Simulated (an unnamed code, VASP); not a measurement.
**Sc: VASP beside the unnamed code**

The input INCAR:

```
SYSTEM = Sc
ALGO     = Fast           ! electronic algorithm
EDIFF    = 1E-6           ! SCF threshold, eV
ENCUT    = 520            ! plane-wave cutoff, eV
GGA      = PE             ! functional
ISIF     = 2              ! what is computed and relaxed
ISMEAR   = 0              ! smearing method
LASPH    = .True.         ! aspherical terms in the spheres
LCHARG   = .False.        ! write CHGCAR
LREAL    = .False.        ! projectors in reciprocal space
LWAVE    = .False.        ! write WAVECAR
NBANDS   = 18             ! bands
NELM     = 60             ! most SCF steps
PREC     = Accurate       ! precision mode
SIGMA    = 0.15           ! smearing width, eV
```

KPOINTS

```
k-points
0
Gamma
  18 18 10
  0 0 0
```

Contents of POSCAR:

```
Sc
1.0
    3.3087978973      0.0000000000      0.0000000000
   -1.6543989486      2.8655030350      0.0000000000
    0.0000000000      0.0000000000      5.2680000000
Sc
2
Direct
    0.2940732109      0.5881464218      0.2500000000
    0.6666666667      0.3333333333      0.7500000000
```

Input for the unnamed code:

```yaml
crystal:
  lattice:
    - [3.3087978973, 0.0, 0.0]
    - [-1.6543989486, 2.865503035, 0.0]
    - [0.0, 0.0, 5.268]
  atoms:
    - { symbol: Sc, position: [0.2940732109, 0.5881464218, 0.25] }
    - { symbol: Sc, position: [0.6666666667, 0.3333333333, 0.75] }
basis:
  ecutwfc: 420
kpoints:
  mp_grid: { grid: [18, 18, 10] }
hamiltonian:
  xc: pbe
scf:
  occupations: { method: gaussian, width: 0.15 }
output:
  forces: true
  stress: true
  eigenvalues: true
```

Alike in both runs: task single point; functional PBE; k mesh 18 × 18 × 10; occupations gaussian, width 0.15 eV; no spin polarisation.

|  | VASP | unnamed code |
| --- | --- | --- |
| version | VASP 6.6.1 | unnamed code |
| potentials or method | VASP PAW PBE potentials, release 64 (Sc_sv) | scalar-relativistic, plane waves, PAW |
| plane-wave cutoff (eV) | 520 | 420 |
| valence electrons in the cell | 22 | 22 |

|  | VASP | unnamed code | unnamed code less VASP |
| --- | --- | --- | --- |
| gap on the k mesh at the Fermi level (eV) | none | none | - |
| pressure (GPa) | -0.5 | -0.6 | -0.05 |
| traceless stress, the component that is largest in VASP (GPa) | 1.52 | 1.52 | 0.000 |
| rms of the force components (eV/Å) | 0.157 | 0.157 | -0.0001 |

Atom by atom the forces differ by 0.000 eV/Å (rms over components). A gap of «none» marks a metal or a gap that the smearing closes. With one functional, cell and mesh, what is left measures potentials, basis and numerics.

How long it took:

|  | VASP | unnamed code |
| --- | --- | --- |
| wall time | not given | 18 s |
| run on | 1 core | 1 thread |
| processor | Intel Xeon 6975P-C (Granite Rapids) | Arm Neoverse V1 |
| launch command | `mpirun -np 1 vasp_std > vasp.out` | `dft run input.yaml --threads 1 --pin off --max-ram 2560MiB --backend cpu --events-out ev --progress --plain --runs-dir out` |

Each time is that of a single run on a host shared with other jobs, which can slow it. A run may also have computed things that aren't shown. The unnamed code was a development build. These times show the scale of the cost.
